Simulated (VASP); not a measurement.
# TiAl16O24 (a cell with a defect) in VASP: single point with HSE06

Aim: the single point of TiAl16O24 (a cell with a defect) with HSE06.

Everything below comes from runs of VASP 6.6.1. Logs are shortened: lines on timing, memory, paths and dates and some standing lists are left out, and cuts for length are marked.

## (1) The cell of the first run

The cell holds a defect, 41 atoms: a = 5.181 Å, b = 10.361 Å, c = 10.361 Å, α = 55.29°, β = 55.29°, γ = 55.29°.

## (2) Single point, HSE06

POSCAR

```
TiAl16O24
1.0
    2.4039417600      1.3879164200      4.3742070900
   -4.8078835200      2.7758328500      8.7484141900
    0.0000000000     -5.5516656900      8.7484141900
Al O Ti
16 24 1
Direct
    0.6408069500      0.3136493000      0.3383324300
    0.8498109200      0.4235692900      0.4307898400
    0.1492438800      0.0707538700      0.0763052800
    0.3649720200      0.1626476800      0.1828157200
    0.6606951800      0.3141253000      0.8088416500
    0.8382821100      0.4100087400      0.9104090700
    0.1489436100      0.0715741600      0.5743745900
    0.3564415400      0.1732862700      0.6755952100
    0.6453305000      0.8255858600      0.3258386200
    0.8528304500      0.9273008500      0.4270604600
    0.1635175700      0.5888520700      0.0910170700
    0.3410715600      0.6847423600      0.1925973900
    0.6367976400      0.8362258100      0.8186232300
    0.8525335600      0.9281105200      0.9251353900
    0.1519526100      0.5753154400      0.5706483500
    0.3609584100      0.6852292400      0.6631065900
    0.4449793400      0.0246043500      0.3784938400
    0.9461276900      0.1258072400      0.2762066100
    0.0653744300      0.3668444400      0.2250176700
    0.7525120300      0.2170761100      0.0264633200
    0.2448134000      0.2765304100      0.4743992000
    0.5502136100      0.4708367000      0.1375719600
    0.4442029100      0.0295763900      0.8749121800
    0.9535213400      0.1196985200      0.7759929700
    0.0580011700      0.3741509900      0.7145915500
    0.7493781700      0.2204347200      0.5301902100
    0.2644347300      0.2737028400      0.9673246800
    0.5481773400      0.4729675400      0.6243669300
    0.4535847900      0.5259088000      0.3770782400
    0.9437575400      0.6247257600      0.2868403000
    0.0482567600      0.8791666600      0.2254468500
    0.7373455000      0.7251706700      0.0341125000
    0.2523957100      0.7784469700      0.4712408900
    0.5575728800      0.9692924700      0.1265226900
    0.4515336400      0.5280356500      0.8638867400
    0.9364130500      0.6320334000      0.7764035800
    0.0556564700      0.8730678300      0.7252294300
    0.7569495400      0.7223449900      0.5270446300
    0.2492590100      0.7817933700      0.9749810800
    0.5567999300      0.9742651100      0.6229445300
    1.0008671700      0.4994396800      0.0007178000
```

INCAR.step1

```
SYSTEM = TiAl16O24
ALGO = Normal
EDIFF = 1E-5
ENCUT = 520
GGA = PE
GGA_COMPAT = .False.
ISIF = 2
ISMEAR = -1
LASPH = .True.
LCHARG = .False.
LREAL = Auto
LWAVE = .True.
NBANDS = 128
NELECT = 202.0
NELM = 120
PREC = Accurate
SIGMA = 0.01
```

INCAR.step2

```
SYSTEM = TiAl16O24
ALGO = Normal
EDIFF = 1E-6
ENCUT = 520
GGA = PE
GGA_COMPAT = .False.
HFSCREEN = 0.2079
ISIF = 2
ISMEAR = -1
ISTART = 1
LASPH = .True.
LCHARG = .False.
LHFCALC = .True.
LREAL = Auto
LWAVE = .False.
NBANDS = 128
NELECT = 202.0
NELM = 120
PREC = Accurate
PRECFOCK = Fast
SIGMA = 0.01
```

KPOINTS

```
Automatic mesh
0
Gamma
  1 1 1
  0.25 0.25 0.25
```

Potentials or basis: VASP PAW PBE potentials, release 64 (Al, O, Ti_sv).

Launch:

```
cat potpaw_PBE.64/Al/POTCAR potpaw_PBE.64/O/POTCAR potpaw_PBE.64/Ti_sv/POTCAR > POTCAR
cp INCAR.step1 INCAR
mpirun -np 1 vasp_std > vasp.out
cp INCAR.step2 INCAR
mpirun -np 1 vasp_std > vasp.out
```

OUTCAR:

```text
SYSTEM = TiAl16O24
   EDIFF = 1E-6
   ENCUT = 520
   GGA = PE
   HFSCREEN = 0.2079
   ISIF = 2
   ISMEAR = -1
   ISTART = 1
   LASPH = .True.
   LHFCALC = .True.
   LREAL = Auto
   NELECT = 202.0
   NELM = 120
   PREC = Accurate
   PRECFOCK = Fast

 ion  position               nearest neighbor table
   1  0.641  0.314  0.338-  21 1.83  18 1.86  22 1.89  26 1.92  29 2.02  19 2.06   2 2.69   8 2.70
                            41 2.90   4 2.90  12 2.96  10 3.17   2 3.23
   2  0.850  0.424  0.431-  28 1.85  21 1.85  30 1.90  29 1.95  26 1.98  19 2.03   1 2.69  11 2.79
                            15 2.79   7 2.82   5 3.07   1 3.23   9 3.28
   3  0.149  0.071  0.076-  31 1.84  23 1.87  20 1.89  18 1.98  34 1.99  27 2.00   4 2.68   6 2.78
                            10 2.81  14 2.81  12 3.13   4 3.21   8 3.27
   4  0.365  0.163  0.183-  17 1.82  20 1.88  19 1.90  34 1.93  18 1.98  27 2.07   3 2.68   9 2.70
                            41 2.89   1 2.90   5 2.98   7 3.21   3 3.21
   5  0.661  0.314  0.809-  24 1.79  28 1.82  27 1.86  25 2.01  35 2.10  20 2.10   6 2.50   8 2.77
                            41 2.91  16 2.96   4 2.98   2 3.07  14 3.13
   6  0.838  0.410  0.910-  25 1.82  20 1.82  35 1.84  27 2.05  36 2.09  22 2.19  41 2.28   5 2.50
                             3 2.78  15 2.79  11 2.88   8 3.32
   7  0.149  0.072  0.574-  17 1.85  26 1.87  37 1.88  24 1.96  21 1.98  40 1.99   8 2.68  14 2.81
                            10 2.81   2 2.82  16 3.17   4 3.21   8 3.24
   8  0.356  0.173  0.676-  26 1.86  25 1.86  23 1.87  40 1.96  24 1.98  21 1.99   7 2.68  13 2.70
                             1 2.70   5 2.77   7 3.24   3 3.27  15 3.28   6 3.32
   9  0.645  0.826  0.326-  33 1.86  30 1.86  34 1.87  17 1.96  31 1.98  38 1.99  10 2.68   4 2.70
                            16 2.70  12 2.77  10 3.24  14 3.27   2 3.28  11 3.32
  10  0.853  0.927  0.427-  40 1.85  33 1.87  18 1.88  31 1.96  38 1.98  17 1.99   9 2.68   3 2.81
                             7 2.81  15 2.82   1 3.17  13 3.21   9 3.24
  11  0.164  0.589  0.091-  30 1.82  39 1.82  22 1.84  32 2.05  19 2.09  35 2.19  41 2.28  12 2.50
                            14 2.78   2 2.79   6 2.88   9 3.32
  12  0.341  0.685  0.193-  31 1.79  29 1.82  32 1.86  30 2.01  22 2.10  39 2.10  11 2.50   9 2.77
                            41 2.91   1 2.96  13 2.98  15 3.07   3 3.13
  13  0.637  0.836  0.819-  40 1.82  39 1.88  36 1.90  23 1.93  37 1.98  32 2.07  14 2.68   8 2.70
                            41 2.89  16 2.90  12 2.98  10 3.21  14 3.21
  14  0.853  0.928  0.925-  24 1.84  34 1.87  39 1.89  37 1.98  23 1.99  32 2.00  13 2.68  11 2.78
                             7 2.81   3 2.81   5 3.13  13 3.21   9 3.27
  15  0.152  0.575  0.571-  29 1.85  38 1.85  25 1.90  28 1.95  33 1.98  36 2.03  16 2.69   6 2.79
                             2 2.79  10 2.82  12 3.07  16 3.23   8 3.28
  16  0.361  0.685  0.663-  38 1.83  37 1.86  35 1.89  33 1.92  28 2.02  36 2.05  15 2.69   9 2.70
                            41 2.90  13 2.90   5 2.96   7 3.17  15 3.23
  17  0.445  0.025  0.378-   4 1.82   7 1.85   9 1.96  10 1.99
  18  0.946  0.126  0.276-   1 1.86  10 1.88   3 1.98   4 1.98
  19  0.065  0.367  0.225-   4 1.90   2 2.03  41 2.03   1 2.06  11 2.09
  20  0.753  0.217  0.026-   6 1.82   4 1.88   3 1.89   5 2.10
  21  0.245  0.277  0.474-   1 1.83   2 1.85   7 1.98   8 1.99
  22  0.550  0.471  0.138-  11 1.84   1 1.89  41 2.02  12 2.10   6 2.19
  23  0.444  0.030  0.875-   8 1.87   3 1.87  13 1.93  14 1.99
[... 5 lines left out ...]
  29  0.454  0.526  0.377-  12 1.82  15 1.85   2 1.95   1 2.02
  30  0.944  0.625  0.287-  11 1.82   9 1.86   2 1.90  12 2.01
  31  0.048  0.879  0.225-  12 1.79   3 1.84  10 1.96   9 1.98
  32  0.737  0.725  0.034-  12 1.86  14 2.00  11 2.05  41 2.05  13 2.07
  33  0.252  0.778  0.471-   9 1.86  10 1.87  16 1.92  15 1.98
  34  0.558  0.969  0.127-   9 1.87  14 1.87   4 1.93   3 1.99
  35  0.452  0.528  0.864-   6 1.84  16 1.89  41 2.02   5 2.10  11 2.19
  36  0.936  0.632  0.776-  13 1.90  15 2.03  41 2.03  16 2.05   6 2.09
  37  0.056  0.873  0.725-  16 1.86   7 1.88  14 1.98  13 1.98
  38  0.757  0.722  0.527-  16 1.83  15 1.85  10 1.98   9 1.99
  39  0.249  0.782  0.975-  11 1.82  13 1.88  14 1.89  12 2.10
  40  0.557  0.974  0.623-  13 1.82  10 1.85   8 1.96   7 1.99
  41  0.001  0.499  0.001-  22 2.02  35 2.02  19 2.03  36 2.03  32 2.05  27 2.05   6 2.28  11 2.28
                            13 2.89   4 2.89   1 2.90  16 2.90  12 2.91   5 2.91

  LATTYP: Found a base centered monoclinic cell.
 ALAT       =    14.1357249055
 B/A-ratio  =     0.6802457681
 C/A-ratio  =     0.3664920511
 COS(beta)  =    -0.1016821385

  Lattice vectors:

 A1 = (   7.2118252800,  -1.3879164300,  -4.3742071000)
 A2 = (   2.4039417600,   6.9395821100,  -4.3742071000)
 A3 = (   2.4039417600,   1.3879164200,   4.3742070900)

Analysis of symmetry for initial positions (statically):
=====================================================================
 Subroutine PRICEL returns:
 Original cell was already a primitive cell.
[... 143 lines left out ...]

  Length of vectors
     0.251967932  0.125983966  0.125983966

  Shift w.r.t. Gamma in fractional coordinates (k-lattice)
     0.250000000  0.250000000  0.250000000

 Subroutine IBZKPT returns following result:
 ===========================================

 Found      1 irreducible k-points:

 Following reciprocal coordinates:
            Coordinates               Weight
  0.250000  0.250000  0.250000      2.000000
   k-points           NKPTS =      1   k-points in BZ     NKDIM =      2   number of bands    NBANDS=    128
   number of dos      NEDOS =    301   number of ions     NIONS =     41
   total plane-waves  NPLWV = 256000
   dimension x,y,z NGX =    40 NGY =   80 NGZ =   80
   dimension x,y,z NGXF=    80 NGYF=  160 NGZF=  160
   ions per type =              16  24   1
   NGX,Y,Z   is equivalent  to a cutoff of  12.84, 12.84, 12.84 a.u.
   NGXF,Y,Z  is equivalent  to a cutoff of  25.67, 25.67, 25.67 a.u.
 SYSTEM =  TiAl16O24
   PREC   = accura    normal or accurate (medium, high low for compatibility)
   ISTART =      1    job   : 0-new  1-cont  2-samecut
   ICHARG =      0    charge: 1-file 2-atom 10-const
   ISPIN  =      1    spin polarized calculation?
   LNONCOLLINEAR =      F non collinear calculations
   LSORBIT =      F    spin-orbit coupling
   LASPH  =      T    aspherical Exc in radial PAW
   ENCUT  =  520.0 eV  38.22 Ry    6.18 a.u.   9.63 19.27 19.27*2*pi/ulx,y,z
   NELM   =    120;   NELMIN=  2; NELMDL=  0     # of ELM steps
   EDIFF  = 0.1E-05   stopping-criterion for ELM
   LREAL  =      T    real-space projection
   EDIFFG = 0.1E-04   stopping-criterion for IOM
   NSW    =      0    number of steps for IOM
   IBRION =     -1    ionic relax: 0-MD 1-quasi-New 2-CG
   NFREE  =      0    steps in history (QN), initial steepest desc. (CG)
   ISIF   =      2    stress and relaxation
   ISYM   =      3    0-nonsym 1-usesym 2-fastsym
   POTIM  = 0.5000    time-step for ionic-motion
   TEBEG  =    0.0;   TEEND  =   0.0 temperature during run
   PSTRESS=    0.0 pullay stress
   NELECT =     202.0000    total number of electrons
   NUPDOWN=      -1.0000    fix difference up-down
   EMIN   =  10.00;   EMAX   =-10.00  energy-range for DOS
   EFERMI =   0.00;   METHOD = LEGACY
   ISMEAR =    -1;   SIGMA  =   0.01  broadening in eV -4-tet -1-fermi 0-gaus
   EFERMI_NEDOS =   21; number of points for ismear=-14 and -15
   IALGO  =     38    algorithm
   IMIX   =      1    mixing-type and parameters
     AMIX     =   0.40;   BMIX     =  1.00
     AMIX_MAG =   1.60;   BMIX_MAG =  1.00
  volume/ion in A,a.u.               =       8.54        57.65
  Fermi-wavevector in a.u.,A,eV,Ry     =   1.362676  2.575085 25.264474  1.856886
  Thomas-Fermi vector in A             =   2.489145
   LORBIT       =      0    0 simple, 1 ext, 2 COOP (PROOUT), +10 PAW based schemes
   GGA     = PE    functional components
   LHFCALC =     T    Hartree Fock is set to
   PRECFOCK=fast      Normal, Fast or Accurate (Low or Medium for compatibility)
   ENCUT4O =  -1.0   cutoff for four orbital integrals eV
   NKREDX  =     1    reduce k-point grid by
   NKREDY  =     1    reduce k-point grid by
   NKREDZ  =     1    reduce k-point grid by
   AEXX    =    0.2500 exact exchange contribution
   HFSCREEN=    0.2079 screening length (either q_TF or 0.3 A-1)
   HFSCREENC=   0.2079 screening length for correlation (either q_TF or 0.3 A-1)
   ENCUTFOCK=  -1.0 apply spherical cutoff to Coloumb kernel
   IVDW    =     0    specifies the selected vdW correction
   LEPSILON=     F    determine dielectric tensor
   LRPA    =     F    only Hartree local field effects (RPA)
 non-spin polarized calculation
  energy-cutoff  :      520.00
  volume of cell :      350.27
 maximum number of plane-waves:      9444
 NGX is ok and might be reduce to    40

 number of electron     202.0000001 magnetization

 Free energy of the ion-electron system (eV)
  ---------------------------------------------------
  ext. energy  EPLUGINS =         0.00000000
  ---------------------------------------------------
  free energy    TOTEN  =      -385.42696668 eV

  energy without entropy =     -385.42696668  energy(sigma->0) =     -385.42696668

 E-fermi :   9.5639     XC(G=0):  -9.5848

 val. band max:        9.1666977943   @ k =   0.2500   0.2500   0.2500
 cond. band min:      12.0599492309   @ k =   0.2500   0.2500   0.2500
 fundamental gap:      2.8932514365
 Fermi energy:         9.5638521120

 k-point     1 :       0.2500    0.2500    0.2500
  band No.  band energies     occupation
      1     -51.7450      2.00000
      2     -26.9557      2.00000
      3     -26.9047      2.00000
      4     -26.2275      2.00000
      5     -15.5431      2.00000
      6     -14.6444      2.00000
[... 105 lines left out ...]
    112      16.3609      0.00000
    113      16.6023      0.00000
 [bands above 113 left out]

------------------------ aborting loop because EDIFF is reached ----------------------------------------

  FORCE on cell =-STRESS in cart. coord.  units (eV):
  Direction    XX          YY          ZZ          XY          YZ          ZX
  --------------------------------------------------------------------------------------
  -------------------------------------------------------------------------------------
  Total      -20.1630149    -18.1156232    -17.1414493      0.3131541     -1.7844251     -1.3966003
  in kB      -92.2291519    -82.8640244    -78.4079832      1.4324214     -8.1622721     -6.3882939
  external PRESSURE =     -84.5003865 kB  Pullay stress =       0.0000000 kB

 VOLUME and BASIS-vectors are now :
 -----------------------------------------------------------------------------
  energy-cutoff  :      520.00
  volume of cell :      350.27
      direct lattice vectors                 reciprocal lattice vectors
     2.403941760  1.387916420  4.374207090     0.207991728  0.120084080  0.076204287
    -4.807883520  2.775832850  8.748414190    -0.103995864  0.060042040  0.038102144
     0.000000000 -5.551665690  8.748414190    -0.000000000 -0.120084080  0.038102144

 POSITION                                       TOTAL-FORCE (eV/Angst)
 -----------------------------------------------------------------------------------
      0.03247     -0.11828      8.50683         0.008877     -0.062090      0.020184
      0.00642     -0.03638     11.19154         0.014123     -0.032212     -0.031770
      0.01860     -0.02008      1.93936         0.037664     -0.012313      0.026321
      0.09538     -0.05690      4.61872         0.042324     -0.057298     -0.018531
      0.07799     -2.70147     12.71420         0.034040      0.017498     -0.050078
      0.04391     -2.75271     15.21838         0.018084      0.055313     -0.061506
[... 33 lines left out ...]
     -3.34564      0.01881     16.40861        -0.030942     -0.018514      0.026431
     -2.39916      1.38358      4.37938        -0.002212      0.001499     -0.009431
 -----------------------------------------------------------------------------------
    total drift:                                0.002355      0.000778     -0.003472

  FREE ENERGIE OF THE ION-ELECTRON SYSTEM (eV)
  ---------------------------------------------------
  free  energy   TOTEN  =      -385.4269666831 eV

  energy  without entropy=     -385.4269666831  energy(sigma->0) =     -385.42696668
```

It took 9.3 min on 1 thread of Intel Xeon 6975P-C (Granite Rapids), shared host; peak memory 0.72 GiB.

What came out:

| Property | Result |
| --- | --- |
| Free energy | -385.4270 eV |
| Largest force | 0.168 eV/Å |

Forces in eV/Å, atoms in the order of the input:
```
Al   0.009 -0.062  0.020
Al   0.014 -0.032 -0.032
Al   0.038 -0.012  0.026
Al   0.042 -0.057 -0.019
Al   0.034  0.017 -0.050
Al   0.018  0.055 -0.062
Al   0.001  0.010  0.038
Al   0.016  0.016 -0.041
Al  -0.016 -0.016  0.042
Al  -0.001 -0.008 -0.036
Al  -0.018 -0.056  0.062
Al  -0.034 -0.017  0.051
Al  -0.043  0.058  0.020
Al  -0.038  0.012 -0.025
Al  -0.015  0.033  0.031
Al  -0.010  0.062 -0.021
O    0.031  0.020 -0.025
O    0.019  0.026  0.022
O   -0.080  0.077  0.002
O   -0.072  0.108  0.077
O    0.025 -0.023  0.026
O   -0.091  0.095 -0.102
O    0.054 -0.001 -0.028
O   -0.051  0.019  0.003
O   -0.046 -0.150  0.054
O   -0.033  0.030 -0.035
O   -0.096  0.012 -0.027
O    0.018 -0.019 -0.006
O   -0.020  0.018  0.005
O    0.048  0.149 -0.055
O    0.051 -0.017 -0.003
O    0.095 -0.013  0.028
O    0.035 -0.031  0.036
O   -0.054  0.002  0.030
O    0.092 -0.094  0.104
O    0.078 -0.078  0.000
O   -0.017 -0.025 -0.021
O   -0.024  0.021 -0.027
O    0.073 -0.109 -0.078
O   -0.031 -0.019  0.026
Ti  -0.002  0.001 -0.009
```

Levels at points of the mesh, in eV from the Fermi level:
| k point | band 98 | band 99 | band 100 | band 101 | band 102 | band 103 | band 104 | band 105 |
| --- | --- | --- | --- | --- | --- | --- | --- | --- |
| (0.25, 0.25, 0.25) | -4.93 | -4.74 | -4.68 | -0.40 | 2.50 | 2.55 | 3.93 | 5.09 |

Caveat: the k points lie up to 1.22 Å⁻¹ apart, too coarse for converged energies, forces and pressures; the cell carries a net charge on a neutralising background, which shifts energy and pressure; the cell is charged against a uniform background, so pressure and absolute levels hang on convention; the PAW data sets were made with another functional, which shifts forces and pressure a little.
